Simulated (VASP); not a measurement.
# PbS (Cmcm) in VASP: single point with PBEsol

Aim: the single point of PbS with PBEsol.

Program: VASP 6.6.1. These are calculated values, not measurements. Logs are shortened: lines on timing, memory, paths and dates and some standing lists are left out, and cuts for length are marked.

### 1 The cell of the first run

It takes space group Cmcm (No. 63, orthorhombic). Conventional cell: a = 4.160 Å, b = 11.983 Å, c = 4.279 Å, α = 90.00°, β = 90.00°, γ = 90.00°. Pb (site symmetry m2m) has 5 S at 2.69 to 2.99 Å within 3.5 Å. S (site symmetry m2m) has 5 Pb at 2.69 to 2.99 Å within 3.5 Å.

### 2 Single point, PBEsol

Contents of INCAR:

```
SYSTEM = PbS
  PREC = Accurate
  ENCUT = 500
  EDIFF = 1E-6
  ISMEAR = 0
  SIGMA = 0.01
  LREAL = .False.
  LASPH = .True.
  NELM = 120
  ALGO = Normal
  ISIF = 2
  LWAVE = .False.
  LCHARG = .True.
  GGA = PS
  LELF = .True.
  LVHAR = .True.
  NBANDS = 28
  GGA_COMPAT = .False.
```

Contents of KPOINTS:

```
Automatic mesh
0
Gamma
  4 4 4
  0 0 0
```

Contents of POSCAR:

```
PbS
1.0
    2.0799530000     -5.9912970000      0.0000000000
    2.0799530000      5.9912970000      0.0000000000
    0.0000000000      0.0000000000      4.2793210000
Pb S
2 2
Direct
    0.8694370000      0.1305630000      0.7500000000
    0.1305630000      0.8694370000      0.2500000000
    0.6452030000      0.3547970000      0.7500000000
    0.3547970000      0.6452030000      0.2500000000
```

Potentials or basis: VASP PAW PBE potentials, release 64 (Pb_d, S).

The run is started by

```bash
> cat potpaw_PBE.64/Pb_d/POTCAR potpaw_PBE.64/S/POTCAR > POTCAR
> mpirun -np 1 vasp_std > vasp.out
```

OUTCAR:

```text
SYSTEM = PbS
   PREC = Accurate
   ENCUT = 500
   EDIFF = 1E-6
   ISMEAR = 0
   LREAL = .False.
   LASPH = .True.
   NELM = 120
   ISIF = 2
   GGA = PS

 ion  position               nearest neighbor table
   1  0.869  0.131  0.750-   3 2.69   4 2.99   4 2.99   4 2.99   4 2.99   2 3.79   2 3.79   2 4.13
                             2 4.13   2 4.13   2 4.13
   2  0.131  0.869  0.250-   4 2.69   3 2.99   3 2.99   3 2.99   3 2.99   1 3.79   1 3.79   1 4.13
                             1 4.13   1 4.13   1 4.13
   3  0.645  0.355  0.750-   1 2.69   2 2.99   2 2.99   2 2.99   2 2.99
   4  0.355  0.645  0.250-   2 2.69   1 2.99   1 2.99   1 2.99   1 2.99

  LATTYP: Found a base centered orthorhombic cell.
 ALAT       =     4.1599060000
 B/A-ratio  =     2.8804963381
 C/A-ratio  =     1.0287061775

  Lattice vectors:

 A1 = (   2.0799530000,  -5.9912970000,   0.0000000000)
 A2 = (   2.0799530000,   5.9912970000,   0.0000000000)
 A3 = (   0.0000000000,   0.0000000000,   4.2793210000)

Analysis of symmetry for initial positions (statically):
=====================================================================
 Subroutine PRICEL returns:
 Original cell was already a primitive cell.

 Routine SETGRP: Setting up the symmetry group for a
 base centered orthorhombic supercell.

 Subroutine GETGRP returns: Found  8 space group operations
 (whereof  4 operations were pure point group operations)
 out of a pool of  8 trial point group operations.

The static configuration has the point symmetry C_2h.
 The point group associated with its full space group is D_2h.

Analysis of symmetry for dynamics (positions and initial velocities):
=====================================================================
 Subroutine PRICEL returns:
 Original cell was already a primitive cell.

 Routine SETGRP: Setting up the symmetry group for a
 base centered orthorhombic supercell.

 Subroutine GETGRP returns: Found  8 space group operations
 (whereof  4 operations were pure point group operations)
 out of a pool of  8 trial point group operations.

The dynamic configuration has the point symmetry C_2h.
 The point group associated with its full space group is D_2h.

 Subroutine INISYM returns: Found  8 space group operations
 (whereof  4 operations are pure point group operations),
 and found     1 'primitive' translations

----------------------------------------------------------------------------------------

                                     Primitive cell

  volume of cell :     106.6545

  direct lattice vectors                    reciprocal lattice vectors
     2.079953000 -5.991297000  0.000000000     0.240390047 -0.083454384  0.000000000
     2.079953000  5.991297000  0.000000000     0.240390047  0.083454384  0.000000000
     0.000000000  0.000000000  4.279321000     0.000000000  0.000000000  0.233681932

  length of vectors
     6.342069396  6.342069396  4.279321000     0.254464161  0.254464161  0.233681932

  position of ions in fractional coordinates (direct lattice)
     0.869437000  0.130563000  0.750000000
     0.130563000  0.869437000  0.250000000
     0.645203000  0.354797000  0.750000000
     0.354797000  0.645203000  0.250000000

  ion indices of the primitive-cell ions
   primitive index   ion index
                 1           1
                 2           2
                 3           3
                 4           4

----------------------------------------------------------------------------------------

 KPOINTS: Automatic mesh

Automatic generation of k-mesh.
 Grid dimensions read from file:
 generate k-points for:    4    4    4

 Generating k-lattice:

  Cartesian coordinates                     Fractional coordinates (reciprocal lattice)
     0.060097512 -0.020863596  0.000000000     0.250000000  0.000000000  0.000000000
     0.060097512  0.020863596  0.000000000     0.000000000  0.250000000  0.000000000
     0.000000000  0.000000000  0.058420483     0.000000000  0.000000000  0.250000000

  Length of vectors
     0.063616040  0.063616040  0.058420483

  Shift w.r.t. Gamma in fractional coordinates (k-lattice)
     0.000000000  0.000000000  0.000000000

 Subroutine IBZKPT returns following result:
 ===========================================

 Found     21 irreducible k-points:

 Following reciprocal coordinates:
            Coordinates               Weight
  0.000000  0.000000  0.000000      1.000000
  0.250000 -0.000000  0.000000      4.000000
  0.500000 -0.000000  0.000000      2.000000
  0.250000  0.250000  0.000000      2.000000
  0.500000  0.250000  0.000000      4.000000
 -0.250000  0.250000  0.000000      2.000000
[... 13 lines left out ...]
 -0.250000  0.250000  0.500000      2.000000
  0.500000  0.500000  0.500000      1.000000
   k-points           NKPTS =     21   k-points in BZ     NKDIM =     21   number of bands    NBANDS=     28
   number of dos      NEDOS =    301   number of ions     NIONS =      4
   total plane-waves  NPLWV =  73728
   dimension x,y,z NGX =    48 NGY =   48 NGZ =   32
   dimension x,y,z NGXF=    96 NGYF=   96 NGZF=   64
   ions per type =               2   2
   NGX,Y,Z   is equivalent  to a cutoff of  12.58, 12.58, 12.43 a.u.
   NGXF,Y,Z  is equivalent  to a cutoff of  25.16, 25.16, 24.86 a.u.
 SYSTEM =  PbS
   PREC   = accura    normal or accurate (medium, high low for compatibility)
   ISTART =      0    job   : 0-new  1-cont  2-samecut
   ICHARG =      2    charge: 1-file 2-atom 10-const
   ISPIN  =      1    spin polarized calculation?
   LNONCOLLINEAR =      F non collinear calculations
   LSORBIT =      F    spin-orbit coupling
   LASPH  =      T    aspherical Exc in radial PAW
   ENCUT  =  500.0 eV  36.75 Ry    6.06 a.u.  11.56 11.56  7.80*2*pi/ulx,y,z
   NELM   =    120;   NELMIN=  2; NELMDL= -5     # of ELM steps
   EDIFF  = 0.1E-05   stopping-criterion for ELM
   LREAL  =      F    real-space projection
   EDIFFG = 0.1E-04   stopping-criterion for IOM
   NSW    =      0    number of steps for IOM
   IBRION =     -1    ionic relax: 0-MD 1-quasi-New 2-CG
   NFREE  =      0    steps in history (QN), initial steepest desc. (CG)
   ISIF   =      2    stress and relaxation
   ISYM   =      2    0-nonsym 1-usesym 2-fastsym
   POTIM  = 0.5000    time-step for ionic-motion
   TEBEG  =    0.0;   TEEND  =   0.0 temperature during run
   PSTRESS=    0.0 pullay stress
   NELECT =      40.0000    total number of electrons
   NUPDOWN=      -1.0000    fix difference up-down
   EMIN   =  10.00;   EMAX   =-10.00  energy-range for DOS
   EFERMI =   0.00;   METHOD = LEGACY
   ISMEAR =     0;   SIGMA  =   0.01  broadening in eV -4-tet -1-fermi 0-gaus
   EFERMI_NEDOS =   21; number of points for ismear=-14 and -15
   IALGO  =     38    algorithm
   IMIX   =      4    mixing-type and parameters
     AMIX     =   0.40;   BMIX     =  1.00
     AMIX_MAG =   1.60;   BMIX_MAG =  1.00
  volume/ion in A,a.u.               =      26.66       179.94
  Fermi-wavevector in a.u.,A,eV,Ry     =   1.180597  2.231005 18.963933  1.393810
  Thomas-Fermi vector in A             =   2.316887
   LORBIT       =      0    0 simple, 1 ext, 2 COOP (PROOUT), +10 PAW based schemes
   GGA     = PS    functional components
   LHFCALC =     F    Hartree Fock is set to
   AEXX    =    0.0000 exact exchange contribution
   IVDW    =     0    specifies the selected vdW correction
   LEPSILON=     F    determine dielectric tensor
   LRPA    =     F    only Hartree local field effects (RPA)
 non-spin polarized calculation
 Gauss-broadening in eV      SIGMA  =   0.01
  energy-cutoff  :      500.00
  volume of cell :      106.65
 maximum number of plane-waves:      2734
 NGX is ok and might be reduce to    48

 number of electron      40.0000007 magnetization

 Free energy of the ion-electron system (eV)
  ---------------------------------------------------
  ext. energy  EPLUGINS =         0.00000000
  ---------------------------------------------------
  free energy    TOTEN  =       -18.76107605 eV

  energy without entropy =      -18.76107605  energy(sigma->0) =      -18.76107605

 E-fermi :   4.7860     XC(G=0):  -9.7828

 val. band max:        4.6745720391   @ k =   0.0000   0.0000   0.5000
 cond. band min:       5.8903074061   @ k =   0.5000   0.5000   0.0000
 fundamental gap:      1.2157353670
 Fermi energy:         4.7860279351

 k-point     1 :       0.0000    0.0000    0.0000
  band No.  band energies     occupation
      1     -11.5249      2.00000
      2     -11.4226      2.00000
      3     -11.4134      2.00000
      4     -11.4110      2.00000
      5     -11.3765      2.00000
      6     -11.3728      2.00000
[... 20 lines left out ...]
     27      10.8474      0.00000
     28      11.6754      0.00000

 k-point     2 :       0.2500   -0.0000    0.0000
  band No.  band energies     occupation
      1     -11.4909      2.00000
      2     -11.4105      2.00000
      3     -11.4087      2.00000
      4     -11.3903      2.00000
      5     -11.3870      2.00000
      6     -11.3812      2.00000
[... 20 lines left out ...]
     27      11.6879      0.00000
     28      12.5950      0.00000

 k-point     3 :       0.5000   -0.0000    0.0000
  band No.  band energies     occupation
      1     -11.4385      2.00000
      2     -11.4286      2.00000
      3     -11.4117      2.00000
      4     -11.4090      2.00000
      5     -11.3838      2.00000
      6     -11.3769      2.00000
[... 20 lines left out ...]
     27      12.6225      0.00000
     28      13.8707      0.00000

 k-point     4 :       0.2500    0.2500    0.0000
  band No.  band energies     occupation
      1     -11.4388      2.00000
      2     -11.4285      2.00000
      3     -11.4186      2.00000
      4     -11.3984      2.00000
      5     -11.3837      2.00000
      6     -11.3736      2.00000
[... 20 lines left out ...]
     27      12.7846      0.00000
     28      13.1536      0.00000

 k-point     5 :       0.5000    0.2500    0.0000
  band No.  band energies     occupation
      1     -11.4846      2.00000
      2     -11.4129      2.00000
      3     -11.4016      2.00000
      4     -11.3940      2.00000
      5     -11.3853      2.00000
      6     -11.3791      2.00000
[... 20 lines left out ...]
     27      11.4477      0.00000
     28      12.7459      0.00000

 k-point     6 :      -0.2500    0.2500    0.0000
  band No.  band energies     occupation
      1     -11.5212      2.00000
      2     -11.4267      2.00000
      3     -11.3989      2.00000
      4     -11.3959      2.00000
      5     -11.3840      2.00000
      6     -11.3787      2.00000
[... 370 lines left out ...]
      5     -11.3713      2.00000
      6     -11.3713      2.00000
[... 20 lines left out ...]
     27      11.4011      0.00000
     28      11.4011      0.00000

 k-point    19 :       0.5000    0.2500    0.5000
  band No.  band energies     occupation
      1     -11.4785      2.00000
      2     -11.4785      2.00000
      3     -11.4069      2.00000
      4     -11.4069      2.00000
      5     -11.3623      2.00000
      6     -11.3623      2.00000
[... 20 lines left out ...]
     27      11.6291      0.00000
     28      11.6291      0.00000

 k-point    20 :      -0.2500    0.2500    0.5000
  band No.  band energies     occupation
      1     -11.4495      2.00000
      2     -11.4495      2.00000
      3     -11.4014      2.00000
      4     -11.4014      2.00000
      5     -11.3766      2.00000
      6     -11.3766      2.00000
[... 20 lines left out ...]
     27      14.0641      0.00000
     28      14.0641      0.00000

 k-point    21 :       0.5000    0.5000    0.5000
  band No.  band energies     occupation
      1     -11.4543      2.00000
      2     -11.4543      2.00000
      3     -11.3945      2.00000
      4     -11.3945      2.00000
      5     -11.3772      2.00000
      6     -11.3772      2.00000
[... 20 lines left out ...]
     27      13.2791      0.00000
     28      13.2791      0.00000

------------------------ aborting loop because EDIFF is reached ----------------------------------------

  FORCE on cell =-STRESS in cart. coord.  units (eV):
  Direction    XX          YY          ZZ          XY          YZ          ZX
  --------------------------------------------------------------------------------------
  -------------------------------------------------------------------------------------
  Total       -1.3710744     -1.1687943     -1.4993805      0.0000000      0.0000000      0.0000000
  in kB      -20.5964503    -17.5577729    -22.5238800      0.0000000      0.0000000      0.0000000
  external PRESSURE =     -20.2260344 kB  Pullay stress =       0.0000000 kB

 VOLUME and BASIS-vectors are now :
 -----------------------------------------------------------------------------
  energy-cutoff  :      500.00
  volume of cell :      106.65
      direct lattice vectors                 reciprocal lattice vectors
     2.079953000 -5.991297000  0.000000000     0.240390047 -0.083454384  0.000000000
     2.079953000  5.991297000  0.000000000     0.240390047  0.083454384  0.000000000
     0.000000000  0.000000000  4.279321000     0.000000000  0.000000000  0.233681932

 POSITION                                       TOTAL-FORCE (eV/Angst)
 -----------------------------------------------------------------------------------
      2.07995     -4.42681      3.20949         0.000000      0.040813      0.000000
      2.07995      4.42681      1.06983         0.000000     -0.040813      0.000000
      2.07995     -1.73991      3.20949         0.000000     -0.019842      0.000000
      2.07995      1.73991      1.06983         0.000000      0.019842     -0.000000
 -----------------------------------------------------------------------------------
    total drift:                                0.000000     -0.000000      0.000000

  FREE ENERGIE OF THE ION-ELECTRON SYSTEM (eV)
  ---------------------------------------------------
  free  energy   TOTEN  =       -18.7610760547 eV

  energy  without entropy=      -18.7610760547  energy(sigma->0) =      -18.76107605
```

Run time: 58 s. Hardware: 1 thread of Intel Xeon Platinum 8375C at 2.90GHz (Ice Lake), shared host; peak memory 0.27 GiB.

Results:

* Free energy: -18.7611 eV
* Pressure: -2.0 GPa
* Largest force: 0.041 eV/Å
* Band gap on the k mesh: 1.22 eV (least direct gap 1.57 eV)

Forces on the atoms (eV/Å):
```
Pb   0.000  0.041  0.000
Pb   0.000 -0.041  0.000
S    0.000 -0.020  0.000
S    0.000  0.020  0.000
```

Levels at points of the mesh, in eV from the valence-band top:
| k point | band 17 | band 18 | band 19 | band 20 | band 21 | band 22 | band 23 | band 24 |
| --- | --- | --- | --- | --- | --- | --- | --- | --- |
| (0.00, 0.00, 0.00) | -2.27 | -1.54 | -1.36 | -0.37 | 4.73 | 4.73 | 4.95 | 5.66 |
| (0.50, 0.00, 0.00) | -1.23 | -1.05 | -0.26 | -0.26 | 1.82 | 1.92 | 2.29 | 3.04 |
| (0.50, 0.50, 0.00) | -1.82 | -1.75 | -1.19 | -0.35 | 1.22 | 4.54 | 4.83 | 5.00 |
| (0.00, 0.00, 0.50) | -0.99 | -0.99 | 0.00 | 0.00 | 1.86 | 1.86 | 2.85 | 2.85 |
| (0.50, 0.00, 0.50) | -3.02 | -3.02 | -1.32 | -1.32 | 3.47 | 3.47 | 5.33 | 5.33 |
| (0.50, 0.50, 0.50) | -1.09 | -1.09 | -0.38 | -0.38 | 1.75 | 1.75 | 3.27 | 3.27 |

Caveat: the PAW data sets were made with another functional, which shifts forces and pressure a little; spin-orbit coupling is left out, which moves the levels of the heavy elements. A k mesh can miss the band edges.
